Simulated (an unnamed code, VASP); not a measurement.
# AlN: VASP beside the unnamed code

INCAR

```
SYSTEM = AlN
  PREC = Accurate
  ENCUT = 520
  EDIFF = 1E-6
  ISMEAR = 0
  SIGMA = 0.05
  LREAL = .FALSE.
  LASPH = .TRUE.
  NELM = 100
  ALGO = Normal
  ISIF = 2
  LWAVE = .FALSE.
  LCHARG = .FALSE.
  GGA = PE
  NBANDS = 26
```

File KPOINTS:

```
regular mesh
0
G
  8 6 4
  0 0 0
```

POSCAR

```
AlN
1.0
   -1.6567491617      2.8695737234      0.0000000000
    0.0000000000      0.0000000000      4.1874629526
    4.9702474850      2.8695737234      0.0000000000
Al N
4 4
Direct
    0.4758923074      0.7500000000      0.2346833201
    0.0000000000      0.7500000000      0.6666666667
    0.0000000000      0.2500000000      0.3333333333
    0.5000000000      0.2500000000      0.8333333333
    0.5000000000      0.2500000000      0.1666666667
    0.0000000000      0.2500000000      0.6666666667
    0.0000000000      0.7500000000      0.3333333333
    0.5000000000      0.7500000000      0.8333333333
```

Input for the unnamed code:

```yaml
crystal:
  lattice:
    - [-1.6567491617, 2.8695737234, 0.0]
    - [0.0, 0.0, 4.1874629526]
    - [4.970247485, 2.8695737234, 0.0]
  atoms:
    - { symbol: Al, position: [0.4758923074, 0.75, 0.2346833201] }
    - { symbol: Al, position: [0.0, 0.75, 0.6666666667] }
    - { symbol: Al, position: [0.0, 0.25, 0.3333333333] }
    - { symbol: Al, position: [0.5, 0.25, 0.8333333333] }
    - { symbol: "N", position: [0.5, 0.25, 0.1666666667] }
    - { symbol: "N", position: [0.0, 0.25, 0.6666666667] }
    - { symbol: "N", position: [0.0, 0.75, 0.3333333333] }
    - { symbol: "N", position: [0.5, 0.75, 0.8333333333] }
basis:
  ecutwfc: 420
kpoints:
  mp_grid: { grid: [8, 6, 4] }
hamiltonian:
  xc: pbe
  pseudopotentials: { kind: paw, paw: { folder: soft_1 } }
scf:
  occupations: { method: gaussian, width: 0.05 }
output:
  forces: true
  stress: true
  eigenvalues: true
```

Alike in both runs: task single point; functional PBE; k mesh 8 × 6 × 4; occupations gaussian, width 0.05 eV; no spin polarisation.

```csv
,VASP,unnamed code
version,VASP 6.6.1,unnamed code
potentials or method,"VASP PAW PBE potentials, release 64 (Al, N)","scalar-relativistic, plane waves, PAW"
plane-wave cutoff (eV),520,420
valence electrons in the cell,32,32
```

The unnamed code gave:

- gap on the k mesh at the Fermi level (eV): 2.66
- least direct gap on the mesh (eV): 2.66
- pressure (GPa): 5.0
- traceless stress, the component that is largest in VASP (GPa): -9.38
- rms of the force components (eV/Å): 1.616

Task: Which values does VASP return?

Result: gap on the k mesh at the Fermi level (eV): 2.66; least direct gap on the mesh (eV): 2.66; pressure (GPa): 4.8; traceless stress, the component that is largest in VASP (GPa): -9.42; rms of the force components (eV/Å): 1.621.

Atom by atom the forces differ by 0.007 eV/Å (rms over components). With one functional, cell and mesh, what is left measures potentials, basis and numerics.

How long it took:

- unnamed code: 12 s of wall time on 2 threads of an Arm Neoverse N1, started by `dft run input.yaml --threads 2 --pin off --max-ram 4096MiB --backend cpu --events-out ev --progress --plain --runs-dir out`.

Each time is that of a single run on a host shared with other jobs, which can slow it. A run may also have computed things that aren't shown. The unnamed code was a development build. These times show the scale of the cost.
